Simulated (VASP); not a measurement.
# KH3O2 (P2_1/c) in VASP: electric field gradients with PBE

Aim: the electric field gradients of KH3O2 with PBE.

Program: VASP 6.6.1. These are calculated values, not measurements. Logs are shortened: lines on timing, memory, paths and dates and some standing lists are left out, and cuts for length are marked.

## (1) The cell of the first run

It takes space group P2_1/c (No. 14, monoclinic). Conventional cell: a = 5.781 Å, b = 5.692 Å, c = 7.875 Å, α = 90.00°, β = 109.79°, γ = 90.00°. Within 3.6 Å of K (site symmetry 1) lie 12 H at 2.73 to 3.21 Å and 10 O at 2.76 to 3.56 Å. H (site symmetry 1) has 1 O at 0.97 Å within 1.3 Å. H (site symmetry 1) has 1 O at 1.02 Å within 1.4 Å. Within 1.4 Å of H (site symmetry 1) lie 1 O at 1.02 Å. Within 1.4 Å of O (site symmetry 1) lie 2 H at 1.02 Å. O (site symmetry 1) has 1 H at 0.97 Å within 1.3 Å.

## (2) Electric field gradients, PBE

INCAR

```
  PREC = Accurate
  ENCUT = 520
  EDIFF = 1E-8
  ISMEAR = -1
  SIGMA = 0.02
  LREAL = Auto
  LASPH = T
  NELM = 100
  ALGO = Fast
  ISIF = 2
  LWAVE = F
  LCHARG = F
  GGA = PE
  LEFG = T
  NBANDS = 66
```

KPOINTS

```
Automatic mesh
0
Gamma
  4 4 3
```

POSCAR

```
KH3O2
1.0
    5.7809945045      0.0000000000      0.0000000000
    0.0000000000      5.6918400700      0.0000000000
   -2.6658253077      0.0000000000      7.4103903556
K H O
4 12 8
Direct
    0.6995991500      0.7550947700      0.4233878100
    0.3004008500      0.2550947700      0.0766121900
    0.3004008500      0.2449052300      0.5766121900
    0.6995991500      0.7449052300      0.9233878100
    0.9865465000      0.9754613300      0.2467663400
    0.0134535000      0.4754613300      0.2532336600
    0.0134535000      0.0245386700      0.7532336600
    0.9865465000      0.5245386700      0.7467663400
    0.2292479400      0.7106291300      0.1539156000
    0.7707520600      0.2106291300      0.3460844000
    0.7707520600      0.2893708700      0.8460844000
    0.2292479400      0.7893708700      0.6539156000
    0.2290378400      0.7030915800      0.4585281000
    0.2290378400      0.7969084200      0.9585281000
    0.7709621600      0.2969084200      0.5414719000
    0.7709621600      0.2030915800      0.0414719000
    0.6568839900      0.2438586300      0.9148308800
    0.9445029600      0.1415663500      0.2374014900
    0.9445029600      0.3584336500      0.7374014900
    0.0554970400      0.8584336500      0.7625985100
    0.3431160100      0.7561413700      0.0851691200
    0.6568839900      0.2561413700      0.4148308800
    0.3431160100      0.7438586300      0.5851691200
    0.0554970400      0.6415663500      0.2625985100
```

Potentials or basis: VASP PAW PBE potentials, release 64 (K_sv, H, O).

Launch:

```bash
$ cat potpaw_PBE.64/K_sv/POTCAR potpaw_PBE.64/H/POTCAR potpaw_PBE.64/O/POTCAR > POTCAR
$ mpirun -np 1 vasp_std > vasp.out
```

OUTCAR:

```text
PREC = Accurate
   ENCUT = 520
   EDIFF = 1E-8
   ISMEAR = -1
   LREAL = Auto
   LASPH = T
   NELM = 100
   ISIF = 2
   GGA = PE

 ion  position               nearest neighbor table
   1  0.700  0.755  0.423-  21 2.76  23 2.77  20 2.83  24 2.83  22 2.85  22 2.86
   2  0.300  0.255  0.077-  22 2.76  17 2.77  19 2.83  18 2.83  21 2.85  21 2.86
   3  0.300  0.245  0.577-  17 2.76  22 2.77  18 2.83  19 2.83  23 2.85  23 2.86
   4  0.700  0.745  0.923-  23 2.76  21 2.77  24 2.83  20 2.83  17 2.85  17 2.86
   5  0.987  0.975  0.247-  18 0.97
   6  0.013  0.475  0.253-  24 0.97
   7  0.013  0.025  0.753-  20 0.97
   8  0.987  0.525  0.747-  19 0.97
   9  0.229  0.711  0.154-  21 1.02
  10  0.771  0.211  0.346-  22 1.02
  11  0.771  0.289  0.846-  17 1.02
  12  0.229  0.789  0.654-  23 1.02
  13  0.229  0.703  0.459-  23 1.02
  14  0.229  0.797  0.959-  21 1.02
  15  0.771  0.297  0.541-  22 1.02
  16  0.771  0.203  0.041-  17 1.02
  17  0.657  0.244  0.915-  11 1.02  16 1.02   3 2.76   2 2.77   4 2.85   4 2.86
  18  0.945  0.142  0.237-   5 0.97   3 2.83   2 2.83
  19  0.945  0.358  0.737-   8 0.97   2 2.83   3 2.83
  20  0.055  0.858  0.763-   7 0.97   1 2.83   4 2.83
  21  0.343  0.756  0.085-   9 1.02  14 1.02   1 2.76   4 2.77   2 2.85   2 2.86
  22  0.657  0.256  0.415-  10 1.02  15 1.02   2 2.76   3 2.77   1 2.85   1 2.86
  23  0.343  0.744  0.585-  12 1.02  13 1.02   4 2.76   1 2.77   3 2.85   3 2.86
  24  0.055  0.642  0.263-   6 0.97   4 2.83   1 2.83

  LATTYP: Found a simple monoclinic cell.
 ALAT       =     5.7809945045
 B/A-ratio  =     0.9845780109
 C/A-ratio  =     1.3622760121
 COS(beta)  =    -0.3385041682

  Lattice vectors:

 A1 = (   5.7809945045,   0.0000000000,   0.0000000000)
 A2 = (   0.0000000000,   5.6918400700,   0.0000000000)
 A3 = (  -2.6658253077,   0.0000000000,   7.4103903556)

Analysis of symmetry for initial positions (statically):
=====================================================================
 Subroutine PRICEL returns:
 Original cell was already a primitive cell.

 Routine SETGRP: Setting up the symmetry group for a
 simple monoclinic supercell.

 Subroutine GETGRP returns: Found  4 space group operations
[... 1539 lines left out ...]
------------------------ aborting loop because EDIFF is reached ----------------------------------------

  FORCE on cell =-STRESS in cart. coord.  units (eV):
  Direction    XX          YY          ZZ          XY          YZ          ZX
  --------------------------------------------------------------------------------------
  -------------------------------------------------------------------------------------
  Total        4.4224591      4.2314744      4.5681075      0.0000000      0.0000000     -0.0571275
  in kB       29.0588270     27.8039163     30.0158442      0.0000000      0.0000000     -0.3753699
  external PRESSURE =      28.9595292 kB  Pullay stress =       0.0000000 kB

 VOLUME and BASIS-vectors are now :
 -----------------------------------------------------------------------------
  energy-cutoff  :      520.00
  volume of cell :      243.84
      direct lattice vectors                 reciprocal lattice vectors
     5.780994504  0.000000000  0.000000000     0.172980618  0.000000000  0.062228315
     0.000000000  5.691840070  0.000000000     0.000000000  0.175690109  0.000000000
    -2.665825308  0.000000000  7.410390356     0.000000000  0.000000000  0.134945658

 POSITION                                       TOTAL-FORCE (eV/Angst)
 -----------------------------------------------------------------------------------
      2.91570      4.29788      3.13747        -0.013474     -0.003296      0.004067
      1.53238      1.45196      0.56773         0.013474     -0.003296     -0.004067
      0.19947      1.39396      4.27292         0.013474      0.003296     -0.004067
      1.58279      4.23988      6.84266        -0.013474      0.003296      0.004067
      5.04538      5.55217      1.82863         0.092194     -0.379515      0.029975
     -0.59730      2.70625      1.87656        -0.092194     -0.379515     -0.029975
[... 16 lines left out ...]
      0.42359      4.23392      4.33633         0.427874     -0.004959      0.161026
     -0.37921      3.65169      1.94596         0.073426      0.400892      0.016941
 -----------------------------------------------------------------------------------
    total drift:                                0.000000      0.000000     -0.000000

  FREE ENERGIE OF THE ION-ELECTRON SYSTEM (eV)
  ---------------------------------------------------
  free  energy   TOTEN  =      -114.0985045830 eV

  energy  without entropy=     -114.0985045830  energy(sigma->0) =     -114.09850458

 Electric field gradients (V/A^2)
---------------------------------------------------------------------
 ion       V_xx      V_yy      V_zz      V_xy      V_xz      V_yz
---------------------------------------------------------------------
   1       2.919     1.670    -4.589     3.326     3.229    -5.810
   2       2.919     1.670    -4.589    -3.326     3.229     5.810
   3       2.919     1.670    -4.589     3.326     3.229    -5.810
   4       2.919     1.670    -4.589    -3.326     3.229     5.810
   5     -17.151    36.707   -19.556   -13.552     0.819    -4.352
   6     -17.151    36.707   -19.556    13.552     0.819     4.352
[... 16 lines left out ...]
  23      12.202   -79.975    67.773   -21.146   -22.676    51.241
  24     -51.566   102.408   -50.842    44.120    -0.348    14.353
---------------------------------------------------------------------

 Electric field gradients after diagonalization (V/A^2)
 (convention: |V_zz| > |V_xx| > |V_yy|)
----------------------------------------------------------------------
 ion       V_xx      V_yy      V_zz     asymmetry (V_yy - V_xx)/ V_zz
----------------------------------------------------------------------
   1       6.006     3.659    -9.665       0.243
   2       6.006     3.659    -9.665       0.243
   3       6.006     3.659    -9.665       0.243
   4       6.006     3.659    -9.665       0.243
   5     -20.445   -19.806    40.251       0.016
   6     -20.445   -19.806    40.251       0.016
[... 16 lines left out ...]
  23      93.528     4.182   -97.710       0.914
  24     -64.592   -50.706   115.298       0.120
----------------------------------------------------------------------

           NMR quadrupolar parameters

 Cq : quadrupolar parameter    Cq=e*Q*V_zz/h
 eta: asymmetry parameters     (V_yy - V_xx)/ V_zz
 Q  : nuclear electric quadrupole moment in mb (millibarn)
----------------------------------------------------------------------
 ion       Cq(MHz)       eta       Q (mb)
----------------------------------------------------------------------
   1      -0.023       0.243       1.000
   2      -0.023       0.243       1.000
   3      -0.023       0.243       1.000
   4      -0.023       0.243       1.000
   5       0.097       0.016       1.000
   6       0.097       0.016       1.000
[... 16 lines left out ...]
  23      -0.236       0.914       1.000
  24       0.279       0.120       1.000
----------------------------------------------------------------------
```

OSZICAR:

```text
N       E                     dE             d eps       ncg     rms          rms(c)
DAV:   1     0.730816520856E+03    0.73082E+03   -0.48192E+04  2772   0.137E+03
DAV:   2    -0.656382879426E+02   -0.79645E+03   -0.76788E+03  3326   0.376E+02
DAV:   3    -0.125319992103E+03   -0.59682E+02   -0.59360E+02  3768   0.990E+01
[... 28 lines left out ...]
RMM:  32    -0.114098504539E+03   -0.34132E-07   -0.20748E-07  2808   0.100E-03    0.135E-04
RMM:  33    -0.114098504555E+03   -0.15691E-07   -0.14652E-07  2712   0.828E-04    0.126E-04
RMM:  34    -0.114098504569E+03   -0.14324E-07   -0.10459E-07  2626   0.691E-04    0.129E-04
RMM:  35    -0.114098504579E+03   -0.10293E-07   -0.72320E-08  2501   0.569E-04    0.132E-04
RMM:  36    -0.114098504583E+03   -0.38117E-08   -0.51294E-08  2320   0.472E-04
   1 F= -.11409850E+03 E0= -.11409850E+03  d E =-.273905E-11
```

stdout:

```text
POSCAR found type information on POSCAR K H O
[... 51 lines left out ...]
 num prob  num prob  num prob  num prob  num prob  num prob  num prob  num prob  num prob  num prob  num prob  num prob  num prob  num prob  num prob  num prob  num prob  num prob  num prob  num prob  num prob  num prob  num prob  num prob  num prob  num prob  num prob  num prob  num prob  num prob  num prob  num prob  num prob  num prob  num prob  num prob  num prob  num prob  num prob RMM:  30    -0.114098504463E+03   -0.77361E-07   -0
```

Run time: 14 min. Hardware: 1 thread of Intel Xeon Platinum 8488C (Sapphire Rapids), shared host; peak memory 0.46 GiB.

What came out:

- Free energy: -114.0985 eV
- Pressure: 2.9 GPa
- Largest force: 0.457 eV/Å
- Band gap on the k mesh: 4.66 eV (least direct gap 4.69 eV)
- Largest electric field gradient by atom: K -9.7; H +40.3, +22.4, +21.9 (each value once); O -97.7, +115.3 (each value once) V/Å²

Forces in eV/Å, atoms in the order of the input:
```
K   -0.013 -0.003  0.004
K    0.013 -0.003 -0.004
K    0.013  0.003 -0.004
K   -0.013  0.003  0.004
H    0.092 -0.380  0.030
H   -0.092 -0.380 -0.030
H   -0.092  0.380 -0.030
H    0.092  0.380  0.030
H   -0.296 -0.095  0.171
H    0.296 -0.095 -0.171
H    0.296  0.095 -0.171
H   -0.296  0.095  0.171
H   -0.118 -0.085 -0.324
H   -0.118  0.085 -0.324
H    0.118  0.085  0.324
H    0.118 -0.085  0.324
O   -0.428 -0.005 -0.161
O   -0.073  0.401 -0.017
O   -0.073 -0.401 -0.017
O    0.073 -0.401  0.017
O    0.428  0.005  0.161
O   -0.428  0.005 -0.161
O    0.428 -0.005  0.161
O    0.073  0.401  0.017
```

Levels at points of the mesh, in eV from the valence-band top:
| k point | band 44 | band 45 | band 46 | band 47 | band 48 | band 49 | band 50 | band 51 | band 52 | band 53 |
| --- | --- | --- | --- | --- | --- | --- | --- | --- | --- | --- |
| (0.00, 0.00, 0.00) | -0.39 | -0.39 | -0.19 | -0.16 | -0.03 | 4.66 | 7.45 | 7.55 | 7.62 | 7.79 |
| (0.50, 0.00, 0.00) | -0.45 | -0.39 | -0.22 | -0.17 | 0.00 | 6.22 | 6.97 | 7.28 | 7.44 | 7.46 |
| (0.00, 0.50, 0.00) | -0.34 | -0.30 | -0.30 | -0.23 | -0.23 | 6.47 | 6.47 | 7.89 | 7.89 | 8.09 |
| (0.50, 0.50, 0.00) | -0.39 | -0.32 | -0.32 | -0.22 | -0.22 | 7.48 | 7.48 | 7.72 | 7.72 | 7.89 |

Electric field gradients, principal values (V/Å²):
```tsv
atom	least	middle	greatest (by size)
1 K	3.659	6.006	-9.665
2 K	3.659	6.006	-9.665
3 K	3.659	6.006	-9.665
4 K	3.659	6.006	-9.665
5 H	-19.806	-20.445	40.251
6 H	-19.806	-20.445	40.251
7 H	-19.806	-20.445	40.251
8 H	-19.806	-20.445	40.251
9 H	-9.841	-12.515	22.356
10 H	-9.841	-12.515	22.356
11 H	-9.841	-12.515	22.356
12 H	-9.841	-12.515	22.356
13 H	-9.631	-12.302	21.933
14 H	-9.631	-12.302	21.933
15 H	-9.631	-12.302	21.933
16 H	-9.631	-12.302	21.933
17 O	4.182	93.528	-97.710
18 O	-50.706	-64.592	115.298
19 O	-50.706	-64.592	115.298
20 O	-50.706	-64.592	115.298
21 O	4.182	93.528	-97.710
22 O	4.182	93.528	-97.710
23 O	4.182	93.528	-97.710
24 O	-50.706	-64.592	115.298
```

Caveat: without QUAD_EFG the Cq values of the log hold for a quadrupole moment of 1 mb, not for the nuclei; an odd mesh through Γ misses points on the zone boundary, where band edges can lie.
